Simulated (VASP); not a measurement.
Write the native input for VASP 6.6.1 that does the following.

```yaml
Task: single point
Functional: PBE
Potentials_or_basis: VASP PAW PBE potentials, release 64 (O, C, H)
Cutoff: 520 eV
k_mesh: 1 × 1 × 1
Occupations: fermi-dirac, width 0.05 eV
Spin: no spin polarisation
Dipole_correction: no
Further_INCAR_settings: LREAL = Auto; ALGO = Normal; EDIFF = 1e-06; NBANDS = 70
```

The structure of H2CO lies in POSCAR:

```
H2CO
1.0
    8.5925300000      0.0000000000      0.0000000000
    0.0000000000      8.5925300000      0.0000000000
    0.0000000000      0.0000000000      8.5925300000
O C H
8 8 16
Direct
    0.2594695625      0.4530214035      0.7883824671
    0.9378262281      0.9363132861      0.0565142048
    0.9238489711      0.4593641221      0.2362051689
    0.6577922917      0.5049851441      0.6936722944
    0.6797648655      0.0894381515      0.2525216671
    0.4681973761      0.6359477360      0.2326904881
    0.2461789485     -0.0393481315      0.7213358580
    0.6883188071      0.8682425316      0.8038261141
    0.2960943983      0.5223374256      0.6710829057
    0.9117687107      0.8064563057      0.1013322037
    0.9840058749      0.3587069233      0.1615589355
    0.6994563883      0.3989046300      0.6061427775
    0.5440074111      0.0630082176      0.2230542110
    0.5289710947      0.5176589433      0.1776659494
    0.1329643306      0.0308058279      0.7671430882
    0.6085285707      0.8562320993      0.6846877462
    0.2725739683      0.6538702803      0.6606668816
    0.3237463238      0.4609585303      0.5642459206
    0.8624467997      0.7125026040      0.0274773553
    0.9307037625      0.7664098932      0.2304210751
    1.1185296996      0.3700423507      0.1446605365
    0.9397581388      0.2528126175      0.1160542937
    0.6776700227      0.3963326285      0.4754129459
    0.7595085499      0.3008543467      0.6551970142
    0.4569317768      0.1468833976      0.1869181719
    0.4958842157     -0.0582366311      0.2295831379
    0.5523984205      0.4077844360      0.2408021852
    0.5720550292      0.5184736044      0.0452602435
    0.0565491188      0.0937093033      0.6911468450
    0.0916377365      0.0357985366      0.8939509085
    0.6309550272      0.9139101056      0.5687265567
    0.4987355296      0.7869626292      0.6893313145
```

The input as run:

INCAR

```
SYSTEM = H2CO
PREC = Accurate
ENCUT = 520
EDIFF = 1E-6
ISMEAR = -1
SIGMA = 0.05
LREAL = Auto
LASPH = .True.
NELM = 120
ALGO = Normal
ISIF = 2
LWAVE = .False.
LCHARG = .False.
GGA = PE
NBANDS = 70
GGA_COMPAT = .False.
```

KPOINTS

```
regular mesh
0
Gamma
  1 1 1
  0 0 0
```

Potentials or basis: VASP PAW PBE potentials, release 64 (O, C, H).

Command:

```console
$ cat potpaw_PBE.64/O/POTCAR potpaw_PBE.64/C/POTCAR potpaw_PBE.64/H/POTCAR > POTCAR
$ mpirun -np 1 vasp_gam > vasp.out
```

Results of the run:

```yaml
Pressure: -0.2 GPa
Largest_force: 4.167 eV/Å
Band_gap_on_the_k_mesh: 2.64 eV
```

Caveat: the k points lie up to 0.73 Å⁻¹ apart.

Run time: 82 s on 1 thread of Intel(R) Xeon(R) Platinum 8259CL CPU @ 2.50GHz (Skylake/Cascade Lake), on a shared host, peak memory 0.53 GiB.
